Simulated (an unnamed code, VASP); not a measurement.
## Au in VASP and in the unnamed code

```xyz
1
Lattice="2.6673 0.0000 0.0000 0.0000 2.6673 0.0000 0.0000 0.0000 2.6673" Properties=species:S:1:pos:R:3 pbc="T T T"
Au    0.0000    0.0000    0.0000
```

Alike in both runs: task single point; functional LDA; k mesh 13 × 13 × 13; occupations fermi-dirac, width 0.1 eV; no spin polarisation.

```csv
,VASP,unnamed code
version,VASP 6.6.1,unnamed code
potentials or method,"VASP PAW LDA potentials, release 64 (Au), cutoff 520 eV","plane waves (420 eV) with PAW, scalar-relativistic"
valence electrons in the cell,11,19
```

|  | VASP | unnamed code | unnamed code less VASP |
| --- | --- | --- | --- |
| pressure (GPa) | 0.6 | 0.1 | -0.49 |

LDA's correlation is that of Perdew and Zunger in VASP and of Perdew and Wang (1992) in the unnamed code. VASP's potentials hold 11 valence electrons a cell and the unnamed code's 19, so a difference there can come from the potentials and not from the codes.

Spin-orbit coupling is off throughout.

Run times:

|  | VASP | unnamed code |
| --- | --- | --- |
| wall time | not given | 1 s |
| run on | 1 core | 2 threads |
| processor | AMD EPYC 7R13 (Zen 3) | Arm Neoverse V1 |
| launch command | `mpirun -np 1 vasp_std > vasp.out` | `dft run input.yaml --threads 2 --pin off --max-ram 5120MiB --backend cpu --events-out ev --progress --plain --runs-dir out` |

Each time is that of a single run on a shared host, so it is rough. A time includes anything else that the run computed. The unnamed code was a development build.
